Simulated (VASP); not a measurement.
# Be2SeO4 (I-42m) in VASP: further runs

The runs below take Be2SeO4 through single point, relaxation of cell and atoms, with PBE.

All numbers are computed with VASP 6.6.1; they aren't measurements. Logs are shortened: lines on timing, memory, paths and dates and some standing lists are left out, and cuts for length are marked.

**1. The cell of the first run**

The structure is tetragonal, space group I-42m (No. 121). The conventional cell has a = 4.011 Å, b = 4.011 Å, c = 8.983 Å, α = 90.00°, β = 90.00°, γ = 90.00°. Within 2.2 Å of Be (site symmetry -4) lie 4 O at 1.68 Å. Se (site symmetry -42m) has 4 O at 1.95 Å within 2.6 Å. Within 2.2 Å of O (site symmetry m) lie 2 Be at 1.68 Å and 1 Se at 1.95 Å.

**2. Single point, PBE**

Contents of INCAR:

```
SYSTEM = Be2SeO4
ALGO = Normal
EDIFF = 1E-6
ENCUT = 600
GGA = PE
GGA_COMPAT = .FALSE.
ISIF = 2
ISMEAR = 0
LASPH = .TRUE.
LCHARG = .FALSE.
LREAL = .FALSE.
LWAVE = .FALSE.
NBANDS = 26
NELM = 120
PREC = Accurate
SIGMA = 0.15
```

Contents of KPOINTS:

```
k-points
0
G
  4 4 4
  0 0 0
```

Contents of POSCAR:

```
Be2SeO4
1.0
   -2.0056155880      2.0056155880      4.4915127657
    2.0056155880     -2.0056155880      4.4915127657
    2.0056155880      2.0056155880     -4.4915127657
Be Se O
2 1 4
Direct
    0.2500000000      0.7500000000      0.5000000000
    0.7500000000      0.2500000000      0.5000000000
    0.0000000000      0.0000000000      0.0000000000
    0.6010243617      0.6010243617      0.5032115226
    0.0978128391      0.0978128391      0.4967884774
    0.3989756383      0.9021871609      0.0000000000
    0.9021871609      0.3989756383      0.0000000000
```

Potentials or basis: VASP PAW PBE potentials, release 64 (Be, Se, O).

Started as:

```console
$ cat potpaw_PBE.64/Be/POTCAR potpaw_PBE.64/Se/POTCAR potpaw_PBE.64/O/POTCAR > POTCAR
$ mpirun -np 1 vasp_std > vasp.out
```

OUTCAR:

```text
SYSTEM = Be2SeO4
   EDIFF = 1E-6
   ENCUT = 600
   GGA = PE
   ISIF = 2
   ISMEAR = 0
   LASPH = .TRUE.
   LREAL = .FALSE.
   NELM = 120
   PREC = Accurate

 ion  position               nearest neighbor table
   1  0.250  0.750  0.500-   6 1.68   5 1.68   4 1.68   7 1.68
   2  0.750  0.250  0.500-   7 1.68   5 1.68   4 1.68   6 1.68
   3  0.000  0.000  0.000-   4 1.95   5 1.95   6 1.95   7 1.95
   4  0.601  0.601  0.503-   1 1.68   2 1.68   3 1.95
   5  0.098  0.098  0.497-   1 1.68   2 1.68   3 1.95
   6  0.399  0.902  0.000-   1 1.68   2 1.68   3 1.95
   7  0.902  0.399  0.000-   2 1.68   1 1.68   3 1.95

  LATTYP: Found a body centered tetragonal cell.
 ALAT       =     4.0112311760
 C/A-ratio  =     2.2394684169

  Lattice vectors:

 A1 = (  -2.0056155880,   2.0056155880,   4.4915127657)
 A2 = (   2.0056155880,  -2.0056155880,   4.4915127657)
 A3 = (   2.0056155880,   2.0056155880,  -4.4915127657)

Analysis of symmetry for initial positions (statically):
=====================================================================
 Subroutine PRICEL returns:
 Original cell was already a primitive cell.

 Routine SETGRP: Setting up the symmetry group for a
 body centered tetragonal supercell.

 Subroutine GETGRP returns: Found  8 space group operations
 (whereof  8 operations were pure point group operations)
 out of a pool of 16 trial point group operations.

The static configuration has the point symmetry D_2d.

Analysis of symmetry for dynamics (positions and initial velocities):
=====================================================================
 Subroutine PRICEL returns:
 Original cell was already a primitive cell.

 Routine SETGRP: Setting up the symmetry group for a
 body centered tetragonal supercell.

 Subroutine GETGRP returns: Found  8 space group operations
 (whereof  8 operations were pure point group operations)
 out of a pool of 16 trial point group operations.

The dynamic configuration has the point symmetry D_2d.

 Subroutine INISYM returns: Found  8 space group operations
 (whereof  8 operations are pure point group operations),
 and found     1 'primitive' translations

----------------------------------------------------------------------------------------

                                     Primitive cell

  volume of cell :      72.2683

  direct lattice vectors                    reciprocal lattice vectors
[... 82 lines left out ...]
   LASPH  =      T    aspherical Exc in radial PAW
   ENCUT  =  600.0 eV  44.10 Ry    6.64 a.u.  10.61 10.61 10.61*2*pi/ulx,y,z
   NELM   =    120;   NELMIN=  2; NELMDL= -5     # of ELM steps
   EDIFF  = 0.1E-05   stopping-criterion for ELM
   LREAL  =      F    real-space projection
[... 7 lines left out ...]
   TEBEG  =    0.0;   TEEND  =   0.0 temperature during run
   PSTRESS=    0.0 pullay stress
   NELECT =      34.0000    total number of electrons
   NUPDOWN=      -1.0000    fix difference up-down
   EMIN   =  10.00;   EMAX   =-10.00  energy-range for DOS
   EFERMI =   0.00;   METHOD = LEGACY
   ISMEAR =     0;   SIGMA  =   0.15  broadening in eV -4-tet -1-fermi 0-gaus
   EFERMI_NEDOS =   21; number of points for ismear=-14 and -15
   IALGO  =     38    algorithm
   IMIX   =      4    mixing-type and parameters
     AMIX     =   0.40;   BMIX     =  1.00
     AMIX_MAG =   1.60;   BMIX_MAG =  1.00
  volume/ion in A,a.u.               =      10.32        69.67
  Fermi-wavevector in a.u.,A,eV,Ry     =   1.273264  2.406120 22.057782  1.621201
  Thomas-Fermi vector in A             =   2.406097
   LORBIT       =      0    0 simple, 1 ext, 2 COOP (PROOUT), +10 PAW based schemes
   GGA     = PE    functional components
   LHFCALC =     F    Hartree Fock is set to
   AEXX    =    0.0000 exact exchange contribution
   IVDW    =     0    specifies the selected vdW correction
   LEPSILON=     F    determine dielectric tensor
   LRPA    =     F    only Hartree local field effects (RPA)
 non-spin polarized calculation
 Gauss-broadening in eV      SIGMA  =   0.15
  energy-cutoff  :      600.00
  volume of cell :       72.27
 maximum number of plane-waves:      2432
   NGX = 21   NGY = 21   NGZ = 21

 number of electron      34.0000001 magnetization

 Free energy of the ion-electron system (eV)
  ---------------------------------------------------
  ext. energy  EPLUGINS =         0.00000000
  ---------------------------------------------------
  free energy    TOTEN  =       -41.24304018 eV

  energy without entropy =      -41.24304018  energy(sigma->0) =      -41.24304018

 E-fermi :   4.1368     XC(G=0): -10.2209

 val. band max:        3.3751681758   @ k =   0.5000   0.5000   0.5000
 cond. band min:       4.8047083117   @ k =   0.5000   0.5000   0.5000
 fundamental gap:      1.4295401359
 Fermi energy:         4.1368021571

 k-point     1 :       0.0000    0.0000    0.0000
  band No.  band energies     occupation
      1     -16.8163      2.00000
      2     -14.5807      2.00000
      3     -14.2866      2.00000
      4     -14.2866      2.00000
      5      -9.4664      2.00000
      6      -2.8401      2.00000
[... 366 lines left out ...]
     25      13.9705      0.00000
     26      13.9705      0.00000

------------------------ aborting loop because EDIFF is reached ----------------------------------------

  FORCE on cell =-STRESS in cart. coord.  units (eV):
  Direction    XX          YY          ZZ          XY          YZ          ZX
  --------------------------------------------------------------------------------------
  -------------------------------------------------------------------------------------
  Total       -0.2156067     -0.2156067      0.2490666      0.0000000      0.0000000      0.0000000
  in kB       -4.7799666     -4.7799666      5.5217668      0.0000000      0.0000000      0.0000000
  external PRESSURE =      -1.3460555 kB  Pullay stress =       0.0000000 kB

 VOLUME and BASIS-vectors are now :
 -----------------------------------------------------------------------------
  energy-cutoff  :      600.00
  volume of cell :       72.27
      direct lattice vectors                 reciprocal lattice vectors
    -2.005615588  2.005615588  4.491512766     0.000000000  0.249300017  0.111321068
     2.005615588 -2.005615588  4.491512766     0.249300017  0.000000000  0.111321068
     2.005615588  2.005615588 -4.491512766     0.249300017  0.249300017  0.000000000

 POSITION                                       TOTAL-FORCE (eV/Angst)
 -----------------------------------------------------------------------------------
      2.00562     -0.00000      2.24576         0.000000      0.000000     -0.000000
     -0.00000      2.00562      2.24576        -0.000000      0.000000     -0.000000
      0.00000      0.00000      0.00000         0.000000      0.000000     -0.000000
      1.00925      1.00925      3.13884         0.022184      0.022184      0.020634
      0.99637      0.99637     -1.35268        -0.022184     -0.022184      0.020634
      1.00925     -1.00925      5.84419         0.022184     -0.022184     -0.020634
     -1.00925      1.00925      5.84419        -0.022184      0.022184     -0.020634
 -----------------------------------------------------------------------------------
    total drift:                               -0.000000     -0.000000     -0.000001

  FREE ENERGIE OF THE ION-ELECTRON SYSTEM (eV)
  ---------------------------------------------------
  free  energy   TOTEN  =       -41.2430401805 eV

  energy  without entropy=      -41.2430401805  energy(sigma->0) =      -41.24304018
```

OSZICAR:

```text
N       E                     dE             d eps       ncg     rms          rms(c)
DAV:   1     0.181171063363E+03    0.18117E+03   -0.19391E+04   676   0.137E+03
DAV:   2    -0.364072405779E+02   -0.21758E+03   -0.20700E+03   812   0.298E+02
DAV:   3    -0.492690864040E+02   -0.12862E+02   -0.12757E+02   904   0.762E+01
DAV:   4    -0.494021342480E+02   -0.13305E+00   -0.13288E+00   848   0.860E+00
DAV:   5    -0.494038633540E+02   -0.17291E-02   -0.17266E-02   890   0.915E-01    0.187E+01
DAV:   6    -0.413087532090E+02    0.80951E+01   -0.21511E+01   798   0.330E+01    0.106E+01
DAV:   7    -0.412784118505E+02    0.30341E-01   -0.20107E+00   778   0.855E+00    0.898E+00
DAV:   8    -0.412674884197E+02    0.10923E-01   -0.51863E-01   844   0.491E+00    0.123E+00
DAV:   9    -0.412421290626E+02    0.25359E-01   -0.94301E-02   792   0.193E+00    0.450E-01
DAV:  10    -0.412427279611E+02   -0.59890E-03   -0.78145E-03   822   0.585E-01    0.159E-01
DAV:  11    -0.412429284284E+02   -0.20047E-03   -0.12669E-03   758   0.236E-01    0.120E-01
DAV:  12    -0.412430479364E+02   -0.11951E-03   -0.12734E-04   730   0.804E-02    0.333E-02
DAV:  13    -0.412430394944E+02    0.84421E-05   -0.32150E-05   898   0.356E-02    0.998E-03
DAV:  14    -0.412430401805E+02   -0.68610E-06   -0.20703E-06   628   0.989E-03
   1 F= -.41243040E+02 E0= -.41243040E+02  d E =-.654437E-11
```

It took 46 s on 1 thread of Intel Xeon 8481C, shared host; peak memory 0.26 GiB.

What came out:

```
Free energy            : -41.2430 eV
Pressure               : -0.1 GPa
Largest force          : 0.038 eV/Å
Band gap on the k mesh : 1.43 eV
```

Forces in eV/Å, atoms in the order of the input:
```
Be   0.000  0.000  0.000
Be   0.000  0.000  0.000
Se   0.000  0.000  0.000
O    0.022  0.022  0.021
O   -0.022 -0.022  0.021
O    0.022 -0.022 -0.021
O   -0.022  0.022 -0.021
```

Caveat: the k points lie up to 0.43 Å⁻¹ apart.

**3. Relaxation of cell and atoms, PBE**

This run uses another cell than the first one, of 10.71 Å³/atom.

Contents of INCAR:

```
SYSTEM = Be2SeO4
ALGO     = Normal         ! electronic algorithm
EDIFF    = 1E-7           ! SCF threshold, eV
EDIFFG   = -0.08          ! ionic threshold
ENCUT    = 600            ! plane-wave cutoff, eV
GGA      = PE             ! functional
GGA_COMPAT= .FALSE.      
IBRION   = 2              ! ionic algorithm
ISIF     = 3              ! what is computed and relaxed
ISMEAR   = 0              ! smearing method
LASPH    = .TRUE.         ! aspherical terms in the spheres
LCHARG   = .FALSE.        ! write CHGCAR
LREAL    = .FALSE.        ! projectors in reciprocal space
LWAVE    = .FALSE.        ! write WAVECAR
NELM     = 120            ! most SCF steps
NELMIN   = 4            
NSW      = 36             ! ionic steps
PREC     = Accurate       ! precision mode
SIGMA    = 0.15           ! smearing width, eV
```

KPOINTS is that of step 2.

Contents of POSCAR:

```
Be2SeO4
1.0
   -2.1000000000      2.1000000000      4.2500000000
    2.1000000000     -2.1000000000      4.2500000000
    2.1000000000      2.1000000000     -4.2500000000
Be Se O
2 1 4
Direct
    0.2500000000      0.7500000000      0.5000000000
    0.7500000000      0.2500000000      0.5000000000
    0.0000000000      0.0000000000      0.0000000000
    0.6400000000      0.6400000000      0.5200000000
    0.1200000000      0.1200000000      0.4800000000
    0.3600000000      0.8800000000      0.0000000000
    0.8800000000      0.3600000000      0.0000000000
```

Potentials or basis: VASP PAW PBE potentials, release 64 (Be, Se, O).

Started as:

```console
$ cat potpaw_PBE.64/Be/POTCAR potpaw_PBE.64/Se/POTCAR potpaw_PBE.64/O/POTCAR > POTCAR
$ mpirun -np 1 vasp_std > vasp.out
```

OUTCAR:

```text
SYSTEM = Be2SeO4
   EDIFF = 1E-7
   EDIFFG = -0.08
   ENCUT = 600
   GGA = PE
   IBRION = 2
   ISIF = 3
   ISMEAR = 0
   LASPH = .TRUE.
   LREAL = .FALSE.
   NELM = 120
   NELMIN = 4
   NSW = 36
   PREC = Accurate

 ion  position               nearest neighbor table
   1  0.250  0.750  0.500-   4 1.85   5 1.85   6 1.85   7 1.85
   2  0.750  0.250  0.500-   4 1.85   5 1.85   7 1.85   6 1.85
   3  0.000  0.000  0.000-   6 1.75   7 1.75   4 1.75   5 1.75
   4  0.640  0.640  0.520-   3 1.75   2 1.85   1 1.85
   5  0.120  0.120  0.480-   3 1.75   2 1.85   1 1.85
   6  0.360  0.880  0.000-   3 1.75   2 1.85   1 1.85
   7  0.880  0.360  0.000-   3 1.75   1 1.85   2 1.85

  LATTYP: Found a body centered tetragonal cell.
 ALAT       =     4.2000000000
 C/A-ratio  =     2.0238095238

  Lattice vectors:

 A1 = (  -2.1000000000,   2.1000000000,   4.2500000000)
 A2 = (   2.1000000000,  -2.1000000000,   4.2500000000)
 A3 = (   2.1000000000,   2.1000000000,  -4.2500000000)

Analysis of symmetry for initial positions (statically):
=====================================================================
 Subroutine PRICEL returns:
 Original cell was already a primitive cell.

 Routine SETGRP: Setting up the symmetry group for a
 body centered tetragonal supercell.

 Subroutine GETGRP returns: Found  8 space group operations
 (whereof  8 operations were pure point group operations)
 out of a pool of 16 trial point group operations.

The static configuration has the point symmetry D_2d.

Analysis of symmetry for dynamics (positions and initial velocities):
=====================================================================
 Subroutine PRICEL returns:
 Original cell was already a primitive cell.

 Routine SETGRP: Setting up the symmetry group for a
 body centered tetragonal supercell.

 Subroutine GETGRP returns: Found  8 space group operations
 (whereof  8 operations were pure point group operations)
[... 137 lines left out ...]
 NGX is ok and might be reduce to    42

--------------------------------------- Ionic step        1  -------------------------------------------

 number of electron      34.0000004 magnetization

 Free energy of the ion-electron system (eV)
  ---------------------------------------------------
  ext. energy  EPLUGINS =         0.00000000
  ---------------------------------------------------
  free energy    TOTEN  =       -37.93639092 eV

  energy without entropy =      -37.93636406  energy(sigma->0) =      -37.93637749

------------------------ aborting loop because EDIFF is reached ----------------------------------------

  FORCE on cell =-STRESS in cart. coord.  units (eV):
  Direction    XX          YY          ZZ          XY          YZ          ZX
  --------------------------------------------------------------------------------------
  -------------------------------------------------------------------------------------
  Total        6.1570580      6.1570580      6.1387692      0.0000000      0.0000000      0.0000000
  in kB      131.5819496    131.5819496    131.1911011      0.0000000      0.0000000      0.0000000
  external PRESSURE =     131.4516667 kB  Pullay stress =       0.0000000 kB
[... 69 lines left out ...]
--------------------------------------- Ionic step        3  -------------------------------------------

 number of electron      33.9999999 magnetization

 E-fermi :   3.3970     XC(G=0):  -9.7779

 val. band max:        2.6796156204   @ k =   0.5000   0.0000  -0.0000
 cond. band min:       4.1672944669   @ k =   0.5000   0.5000   0.5000
 fundamental gap:      1.4876788465
 Fermi energy:         3.3970471834

 k-point     1 :       0.0000    0.0000    0.0000
  band No.  band energies     occupation
      1     -17.0063      2.00000
      2     -14.9488      2.00000
      3     -14.9192      2.00000
      4     -14.9192      2.00000
      5      -9.9046      2.00000
      6      -3.2403      2.00000
[... 335 lines left out ...]
  FREE ENERGIE OF THE ION-ELECTRON SYSTEM (eV)
  ---------------------------------------------------
  free  energy   TOTEN  =       -40.3092028824 eV

  energy  without entropy=      -40.3092028824  energy(sigma->0) =      -40.30920288

[... ionic steps 4 to 9 ...]

--------------------------------------- Ionic step       10  -------------------------------------------

 number of electron      34.0000003 magnetization

------------------------ aborting loop because EDIFF is reached ----------------------------------------
[... 77 lines left out ...]
--------------------------------------- Ionic step       12  -------------------------------------------

 number of electron      34.0000001 magnetization

 Free energy of the ion-electron system (eV)
  ---------------------------------------------------
  ext. energy  EPLUGINS =         0.00000000
  ---------------------------------------------------
  free energy    TOTEN  =       -41.25258147 eV

  energy without entropy =      -41.25258147  energy(sigma->0) =      -41.25258147

 E-fermi :   4.1185     XC(G=0): -10.2339

 val. band max:        3.4038693473   @ k =   0.5000   0.5000   0.5000
 cond. band min:       4.8255730241   @ k =   0.5000   0.5000   0.5000
 fundamental gap:      1.4217036767
 Fermi energy:         4.1185036094

 k-point     1 :       0.0000    0.0000    0.0000
  band No.  band energies     occupation
      1     -16.8057      2.00000
      2     -14.5904      2.00000
      3     -14.2535      2.00000
      4     -14.2535      2.00000
      5      -9.4650      2.00000
      6      -2.8158      2.00000
[... 335 lines left out ...]
  FREE ENERGIE OF THE ION-ELECTRON SYSTEM (eV)
  ---------------------------------------------------
  free  energy   TOTEN  =       -41.2525814740 eV

  energy  without entropy=      -41.2525814740  energy(sigma->0) =      -41.25258147

 reached required accuracy - stopping structural energy minimisation
```

OSZICAR:

```text
N       E                     dE             d eps       ncg     rms          rms(c)
DAV:   1     0.203289020307E+03    0.20329E+03   -0.19543E+04   546   0.169E+03
DAV:   2    -0.288546121167E+02   -0.23214E+03   -0.22689E+03   751   0.336E+02
DAV:   3    -0.434462998646E+02   -0.14592E+02   -0.14458E+02   671   0.887E+01
[... 129 lines left out ...]
DAV:   4    -0.412525794864E+02    0.10284E-04   -0.19812E-04   661   0.106E-01    0.137E-02
DAV:   5    -0.412525804190E+02   -0.93265E-06   -0.23246E-05   601   0.361E-02    0.707E-03
DAV:   6    -0.412525812286E+02   -0.80955E-06   -0.15528E-06   611   0.135E-02    0.183E-03
DAV:   7    -0.412525814092E+02   -0.18061E-06   -0.27810E-07   480   0.470E-03    0.886E-04
DAV:   8    -0.412525814740E+02   -0.64856E-07   -0.74966E-08   288   0.252E-03
  12 F= -.41252581E+02 E0= -.41252581E+02  d E =-.675744E-02
```

Wall time 4.3 min (1 thread of Intel Xeon 8481C, shared host); peak memory 0.28 GiB.

What came out:

```
Free energy                           : -41.2526 eV
Relaxed volume                        : 10.30 Å³/atom
Relaxed cell                          : a = 5.329 Å, b = 5.329 Å, c = 5.329 Å, α = 135.98°, β = 135.98°, γ = 64.01°
Space group after relaxing (to 0.1 Å) : I-42m (No. 121)
Energy gained by relaxing             : 473.7 meV/atom
Ionic steps                           : 12
Pressure after relaxing               : 0.1 GPa
Largest force after relaxing          : 0.007 eV/Å
Band gap on the k mesh                : 1.42 eV
```

Forces on the atoms (eV/Å):
```
Be   0.000  0.000  0.000
Be   0.000  0.000  0.000
Se   0.000  0.000  0.000
O    0.004  0.004 -0.005
O   -0.004 -0.004 -0.005
O    0.004 -0.004  0.005
O   -0.004  0.004  0.005
```

Step by step:
```tsv
step	energy change (eV)	largest force (eV/Å)	pressure (GPa)	volume (Å³)
1	0.0000	6.5480	13.15	74.97
2	-1.7087	1.8455	-20.28	84.91
3	-2.3728	1.4559	-14.22	80.74
4	-3.1418	0.4957	-1.16	71.84
5	-3.1432	0.5062	-0.47	71.51
6	-3.2212	0.1938	1.17	71.20
7	-3.2566	0.4781	3.55	70.72
8	-3.2982	0.3547	1.33	71.66
9	-3.3093	0.2484	-0.66	72.53
10	-3.3094	0.2595	-0.45	72.43
11	-3.3151	0.1074	-0.16	72.23
12	-3.3162	0.0075	0.06	72.09
```

Final structure:
```xyz
7
Lattice="-1.9971 1.9971 4.5186 1.9971 -1.9971 4.5186 1.9971 1.9971 -4.5186" Properties=species:S:1:pos:R:3 pbc="T T T"
Be    1.9971    0.0000    2.2593
Be    0.0000    1.9971    2.2593
Se    0.0000    0.0000    0.0000
O     1.0061    1.0061    3.1595
O     0.9910    0.9910   -1.3591
O     1.0061   -1.0061    5.8777
O    -1.0061    1.0061    5.8777
```

A k mesh can miss the band edges.
